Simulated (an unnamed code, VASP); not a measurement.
# Two plane-wave programs on Te

File POSCAR:

```
Te
1.0
    4.4710056767      0.0000000000      0.0000000000
   -2.2355028384      3.8720044965      0.0000000000
    0.0000000000      0.0000000000      5.9489928273
Te
3
Direct
    0.2641987647      0.0000000000      0.3333333333
    0.0000000000      0.2641987647      0.6666666667
    0.7358012353      0.7358012353      0.0000000000
```

The input INCAR.step1:

```
PREC     = Accurate       # precision mode
ENCUT    = 550            # plane-wave cutoff, eV
ISMEAR   = 0              # smearing method
SIGMA    = 0.01           # smearing width, eV
LREAL    = False          # projectors in reciprocal space
LASPH    = True           # aspherical terms in the spheres
NELM     = 120            # most SCF steps
NBANDS   = 16             # bands
GGA      = PE             # functional
ALGO     = Normal         # electronic algorithm
EDIFF    = 1E-5           # SCF threshold, eV
LWAVE    = True           # write WAVECAR
LCHARG   = False          # write CHGCAR
GGA_COMPAT= False
```

File INCAR.step2:

```
PREC     = Accurate       # precision mode
ENCUT    = 550            # plane-wave cutoff, eV
EDIFF    = 1E-6           # SCF threshold, eV
ISMEAR   = 0              # smearing method
SIGMA    = 0.01           # smearing width, eV
LREAL    = False          # projectors in reciprocal space
LASPH    = True           # aspherical terms in the spheres
NELM     = 120            # most SCF steps
ALGO     = Normal         # electronic algorithm
ISIF     = 2              # what is computed and relaxed
LWAVE    = False          # write WAVECAR
LCHARG   = False          # write CHGCAR
METAGGA  = R2SCAN         # meta-GGA
LMIXTAU  = True         
NBANDS   = 16             # bands
ISTART   = 1            
GGA_COMPAT= False
```

KPOINTS

```
regular mesh
0
Gamma
  6 6 4
```

Input for the unnamed code:

```yaml
crystal:
  lattice:
    - [4.4710056767, 0.0, 0.0]
    - [-2.2355028384, 3.8720044965, 0.0]
    - [0.0, 0.0, 5.9489928273]
  atoms:
    - { symbol: Te, position: [0.2641987647, 0.0, 0.3333333333] }
    - { symbol: Te, position: [0.0, 0.2641987647, 0.6666666667] }
    - { symbol: Te, position: [0.7358012353, 0.7358012353, 0.0] }
kpoints:
  mp_grid: { grid: [6, 6, 4] }
  band_path:
    path:
      - [0.0, 0.0, 0.0]
      - [0.5, 0.0, 0.0]
      - [0.3333333333, 0.3333333333, 0.0]
      - [0.0, 0.0, 0.5]
      - [0.5, 0.0, 0.5]
      - [0.3333333333, 0.3333333333, 0.5]
      - [0.333333, 0.333333, 0.470052]
    npoints: 1
hamiltonian:
  xc: r2scan
scf:
  occupations: { method: fixed }
  n_extra_bands: 4
output:
  forces: true
  stress: true
  eigenvalues: true
```

Alike in both runs: task single point; functional r2SCAN; k mesh 6 × 6 × 4; no spin polarisation.

|  | VASP | unnamed code |
| --- | --- | --- |
| version | VASP 6.6.1 | unnamed code |
| potentials or method | VASP PAW PBE potentials, release 64 (Te) | plane waves, PAW |
| plane-wave cutoff (eV) | 550 | 500 |
| occupations | gaussian, width 0.01 eV | fixed |
| valence electrons in the cell | 18 | 48 |

|  | VASP | unnamed code | unnamed code less VASP |
| --- | --- | --- | --- |
| gap on the k mesh at the Fermi level (eV) | 0.33 | 0.36 | +0.031 |
| pressure (GPa) | 0.9 | 0.8 | -0.03 |
| traceless stress, the component that is largest in VASP (GPa) | -0.10 | -0.13 | -0.033 |
| rms of the force components (eV/Å) | 0.000 | 0.016 | +0.0154 |

VASP's potentials were made for PBE, not for r2SCAN. Atom by atom the forces differ by 0.016 eV/Å (rms over components). VASP's potentials hold 18 valence electrons a cell and the unnamed code's 48, so a difference there can come from the potentials and not from the codes.

Spin-orbit coupling is off throughout.

How long it took:

|  | unnamed code | VASP |
| --- | --- | --- |
| wall time | 23 s | not given |
| run on | 2 threads | 1 core |
| processor | AMD EPYC (Zen 3) | Intel Xeon Platinum 8488C (Sapphire Rapids) |
| launch command | `dft run input.yaml --threads 2 --pin off --max-ram 3686MiB --backend cpu --events-out ev --progress --plain --runs-dir out` | `mpirun -np 1 vasp_std > vasp.out` |

Each time is that of a single run on a host shared with other jobs, which can slow it. A run may also have computed things that aren't shown. The unnamed code was a development build.
